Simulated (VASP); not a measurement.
# GaN (Cm) in VASP: single point with PBE

Aim: the single point of GaN with PBE.

All numbers are computed with VASP 6.6.1; they aren't measurements. Logs are shortened: lines on timing, memory, paths and dates and some standing lists are left out, and cuts for length are marked.

### Step 1. The cell of the first run

The structure is monoclinic, space group Cm (No. 8). The conventional cell has a = 5.508 Å, b = 3.180 Å, c = 10.693 Å, α = 90.00°, β = 104.92°, γ = 90.00°. Ga (site symmetry m) has 5 N at 1.95 to 2.51 Å within 2.6 Å. Ga (site symmetry m) has 4 N at 1.94 to 1.95 Å within 2.6 Å. Ga (site symmetry m) has 4 N at 1.94 to 1.95 Å within 2.6 Å. Within 2.6 Å of Ga (site symmetry m) lie 4 N at 1.94 to 1.95 Å. N (site symmetry m) has 5 Ga at 1.95 to 2.51 Å within 2.6 Å. Within 2.6 Å of N (site symmetry m) lie 4 Ga at 1.94 to 1.95 Å. N (site symmetry m) has 4 Ga at 1.94 to 1.95 Å within 2.6 Å. N (site symmetry m) has 4 Ga at 1.94 to 1.95 Å within 2.6 Å.

### Step 2. Single point, PBE

INCAR

```
PREC     = Accurate       # precision mode
ENCUT    = 520            # plane-wave cutoff, eV
EDIFF    = 1E-7           # SCF threshold, eV
ISMEAR   = 0              # smearing method
SIGMA    = 0.05           # smearing width, eV
LREAL    = F              # projectors in reciprocal space
LASPH    = T              # aspherical terms in the spheres
NELM     = 60             # most SCF steps
ALGO     = Normal         # electronic algorithm
ISIF     = 2              # what is computed and relaxed
LWAVE    = F              # write WAVECAR
LCHARG   = F              # write CHGCAR
GGA      = PE             # functional
NBANDS   = 46             # bands
ISYM     = 0
```

KPOINTS

```
regular mesh
0
Gamma
  10 10 3
```

POSCAR

```
GaN
1.0
   -3.1799996605      0.0000000000      0.0000000000
   -1.5899998302     -2.7539604900      0.0000000000
   -1.5899998302      0.0000000000     10.3320000000
Ga N
4 4
Direct
   -0.1197916667      0.3333333333      0.9062500000
    0.1302083333      0.3333333333      0.4062500000
    0.5885416667      0.6666666667      0.1562500000
    0.3385416667      0.6666666667      0.6562500000
    0.2864583333      0.3333333333      0.0937500000
    0.0364583333      0.3333333333      0.5937500000
    0.4947916667      0.6666666667      0.3437500000
    0.2447916667      0.6666666667      0.8437500000
```

Potentials or basis: VASP PAW PBE potentials, release 64 (Ga_d, N).

Command:

```sh
$ cat potpaw_PBE.64/Ga_d/POTCAR potpaw_PBE.64/N/POTCAR > POTCAR
$ mpirun -np 1 vasp_std > vasp.out
```

OUTCAR:

```text
PREC = Accurate
   ENCUT = 520
   EDIFF = 1E-7
   ISMEAR = 0
   LREAL = F
   LASPH = T
   NELM = 60
   ISIF = 2
   GGA = PE
   ISYM = 0

 ion  position               nearest neighbor table
   1  0.880  0.333  0.906-   8 1.95   8 1.95   8 1.95   3 2.74
   2  0.130  0.333  0.406-   6 1.94   7 1.95   7 1.95   7 1.95
   3  0.589  0.667  0.156-   7 1.94   5 1.95   5 1.95   5 1.95   1 2.74
   4  0.339  0.667  0.656-   8 1.94   6 1.95   6 1.95   6 1.95
   5  0.286  0.333  0.094-   3 1.95   3 1.95   3 1.95
   6  0.036  0.333  0.594-   2 1.94   4 1.95   4 1.95   4 1.95
   7  0.495  0.667  0.344-   3 1.94   2 1.95   2 1.95   2 1.95
   8  0.245  0.667  0.844-   4 1.94   1 1.95   1 1.95   1 1.95

IMPORTANT INFORMATION: All symmetrisations will be switched off!
NOSYMM: (Re-)initialisation of all symmetry stuff for point group C_1.

----------------------------------------------------------------------------------------

                                     Primitive cell

  volume of cell :      90.4835

  direct lattice vectors                    reciprocal lattice vectors
    -3.179999661  0.000000000  0.000000000    -0.314465442  0.181556708 -0.048393341
    -1.589999830 -2.753960490  0.000000000     0.000000000 -0.363113416  0.000000000
    -1.589999830  0.000000000 10.332000000     0.000000000  0.000000000  0.096786682

  length of vectors
     3.179999661  3.179999660 10.453627287     0.366323993  0.363113416  0.096786682

  position of ions in fractional coordinates (direct lattice)
     0.880208333  0.333333333  0.906250000
     0.130208333  0.333333333  0.406250000
     0.588541667  0.666666667  0.156250000
     0.338541667  0.666666667  0.656250000
     0.286458333  0.333333333  0.093750000
     0.036458333  0.333333333  0.593750000
     0.494791667  0.666666667  0.343750000
     0.244791667  0.666666667  0.843750000

  ion indices of the primitive-cell ions
   primitive index   ion index
                 1           1
                 2           2
                 3           3
                 4           4
                 5           5
                 6           6
                 7           7
                 8           8

----------------------------------------------------------------------------------------

 KPOINTS: regular mesh

Automatic generation of k-mesh.
 Grid dimensions read from file:
 generate k-points for:   10   10    3

[... 88 lines left out ...]
   NSW    =      0    number of steps for IOM
   IBRION =     -1    ionic relax: 0-MD 1-quasi-New 2-CG
   NFREE  =      0    steps in history (QN), initial steepest desc. (CG)
   ISIF   =      2    stress and relaxation
   ISYM   =      0    0-nonsym 1-usesym 2-fastsym
   POTIM  = 0.5000    time-step for ionic-motion
   TEBEG  =    0.0;   TEEND  =   0.0 temperature during run
   PSTRESS=    0.0 pullay stress
   NELECT =      72.0000    total number of electrons
   NUPDOWN=      -1.0000    fix difference up-down
   EMIN   =  10.00;   EMAX   =-10.00  energy-range for DOS
   EFERMI =   0.00;   METHOD = LEGACY
   ISMEAR =     0;   SIGMA  =   0.05  broadening in eV -4-tet -1-fermi 0-gaus
   EFERMI_NEDOS =   21; number of points for ismear=-14 and -15
   IALGO  =     38    algorithm
   IMIX   =      4    mixing-type and parameters
     AMIX     =   0.40;   BMIX     =  1.00
     AMIX_MAG =   1.60;   BMIX_MAG =  1.00
  volume/ion in A,a.u.               =      11.31        76.33
  Fermi-wavevector in a.u.,A,eV,Ry     =   1.517036  2.866783 31.312431  2.301399
  Thomas-Fermi vector in A             =   2.626346
   LORBIT       =      0    0 simple, 1 ext, 2 COOP (PROOUT), +10 PAW based schemes
   GGA     = PE    functional components
   LHFCALC =     F    Hartree Fock is set to
   AEXX    =    0.0000 exact exchange contribution
   IVDW    =     0    specifies the selected vdW correction
   LEPSILON=     F    determine dielectric tensor
   LRPA    =     F    only Hartree local field effects (RPA)
 non-spin polarized calculation
 Gauss-broadening in eV      SIGMA  =   0.05
  energy-cutoff  :      520.00
  volume of cell :       90.48
 maximum number of plane-waves:      2462
   NGX = 11   NGY = 11   NGZ = 39

 number of electron      71.9999997 magnetization

 Free energy of the ion-electron system (eV)
  ---------------------------------------------------
  ext. energy  EPLUGINS =         0.00000000
  ---------------------------------------------------
  free energy    TOTEN  =       -47.26877861 eV

  energy without entropy =      -47.26877861  energy(sigma->0) =      -47.26877861

 E-fermi :   5.9789     XC(G=0): -11.7672

 val. band max:        5.7527242487   @ k =   0.0000   0.0000   0.0000
 cond. band min:       6.9121392657   @ k =   0.0000   0.0000   0.0000
 fundamental gap:      1.1594150170
 Fermi energy:         5.9789303240

 k-point     1 :       0.0000    0.0000    0.0000
  band No.  band energies     occupation
      1     -10.6729      2.00000
      2     -10.1326      2.00000
      3      -9.8712      2.00000
      4      -9.3967      2.00000
      5      -8.5441      2.00000
      6      -8.5180      2.00000
[... 1165 lines left out ...]
     45      14.0253      0.00000
     46      14.7892      0.00000

 [... further k-points ...]

------------------------ aborting loop because EDIFF is reached ----------------------------------------

  FORCE on cell =-STRESS in cart. coord.  units (eV):
  Direction    XX          YY          ZZ          XY          YZ          ZX
  --------------------------------------------------------------------------------------
  -------------------------------------------------------------------------------------
  Total       -0.0945853      4.0174408      6.3502170      0.0000996      1.1921923     -0.0004110
  in kB       -1.6748088     71.1362385    112.4423660      0.0017641     21.1099749     -0.0072774
  external PRESSURE =      60.6345985 kB  Pullay stress =       0.0000000 kB

 VOLUME and BASIS-vectors are now :
 -----------------------------------------------------------------------------
  energy-cutoff  :      520.00
  volume of cell :       90.48
      direct lattice vectors                 reciprocal lattice vectors
    -3.179999661  0.000000000  0.000000000    -0.314465442  0.181556708 -0.048393341
    -1.589999830 -2.753960490  0.000000000     0.000000000 -0.363113416  0.000000000
    -1.589999830  0.000000000 10.332000000     0.000000000  0.000000000  0.096786682

 POSITION                                       TOTAL-FORCE (eV/Angst)
 -----------------------------------------------------------------------------------
     -4.77000     -0.91799      9.36338         0.000160      0.346602      0.250245
     -1.59000     -0.91799      4.19738         0.000162     -0.006724     -0.389262
     -3.18000     -1.83597      1.61438         0.000175     -0.537916      0.351798
     -3.18000     -1.83597      6.78038         0.000193     -0.081782     -0.433998
     -1.59000     -0.91799      0.96863        -0.000130      0.782247     -0.441980
     -1.59000     -0.91799      6.13463        -0.000193     -0.031791      0.318088
     -3.18000     -1.83597      3.55163        -0.000171      0.069019      0.423656
     -3.18000     -1.83597      8.71762        -0.000196     -0.539654     -0.078547
 -----------------------------------------------------------------------------------
    total drift:                                0.000829      0.000031     -0.000397

  FREE ENERGIE OF THE ION-ELECTRON SYSTEM (eV)
  ---------------------------------------------------
  free  energy   TOTEN  =       -47.2687786129 eV

  energy  without entropy=      -47.2687786129  energy(sigma->0) =      -47.26877861
```

OSZICAR:

```text
N       E                     dE             d eps       ncg     rms          rms(c)
DAV:   1     0.800261030311E+03    0.80026E+03   -0.32709E+04 15656   0.293E+03
DAV:   2     0.106010084732E+03   -0.69425E+03   -0.65848E+03 14296   0.717E+02
DAV:   3    -0.430966061890E+02   -0.14911E+03   -0.14403E+03 16220   0.220E+02
DAV:   4    -0.549842041926E+02   -0.11888E+02   -0.11761E+02 17416   0.646E+01
DAV:   5    -0.554085837068E+02   -0.42438E+00   -0.42352E+00 18086   0.126E+01    0.155E+01
DAV:   6    -0.470003517565E+02    0.84082E+01   -0.25319E+01 26656   0.611E+01    0.415E+00
DAV:   7    -0.473236691375E+02   -0.32332E+00   -0.42918E+00 15656   0.116E+01    0.386E+00
DAV:   8    -0.472779321811E+02    0.45737E-01   -0.27674E-01 21684   0.778E+00    0.136E+00
DAV:   9    -0.472676635489E+02    0.10269E-01   -0.80096E-02 21238   0.411E+00    0.454E-01
DAV:  10    -0.472687405742E+02   -0.10770E-02   -0.14067E-02 15802   0.132E+00    0.277E-01
DAV:  11    -0.472686375806E+02    0.10299E-03   -0.32300E-03 20638   0.113E+00    0.538E-02
DAV:  12    -0.472687517689E+02   -0.11419E-03   -0.10047E-03 16676   0.375E-01    0.412E-02
DAV:  13    -0.472687806193E+02   -0.28850E-04   -0.24672E-04 17162   0.172E-01    0.378E-02
DAV:  14    -0.472687793840E+02    0.12353E-05   -0.34365E-05 17882   0.155E-01    0.231E-02
DAV:  15    -0.472687773605E+02    0.20235E-05   -0.22512E-05 21038   0.949E-02    0.346E-03
DAV:  16    -0.472687784613E+02   -0.11008E-05   -0.90515E-06 16942   0.435E-02    0.174E-03
DAV:  17    -0.472687786582E+02   -0.19689E-06   -0.16370E-06 18932   0.844E-03    0.172E-03
DAV:  18    -0.472687786129E+02    0.45318E-07   -0.62377E-08  9906   0.102E-02
   1 F= -.47268779E+02 E0= -.47268779E+02  d E =-.121813E-12
```

Run time: 8.8 min. Hardware: 1 thread of Intel Xeon Platinum 8124M at 3.00GHz (Skylake/Cascade Lake), shared host; peak memory 0.53 GiB.

Results:

* Free energy: -47.2688 eV
* Pressure: 6.1 GPa
* Largest force: 0.898 eV/Å
* Band gap on the k mesh: 1.16 eV, direct

Forces on the atoms (eV/Å):
```
Ga   0.000  0.347  0.250
Ga   0.000 -0.007 -0.389
Ga   0.000 -0.538  0.352
Ga   0.000 -0.082 -0.434
N    0.000  0.782 -0.442
N    0.000 -0.032  0.318
N    0.000  0.069  0.424
N    0.000 -0.540 -0.079
```

Expect the measured gap to be larger: semilocal functionals such as PBE lack the derivative discontinuity.
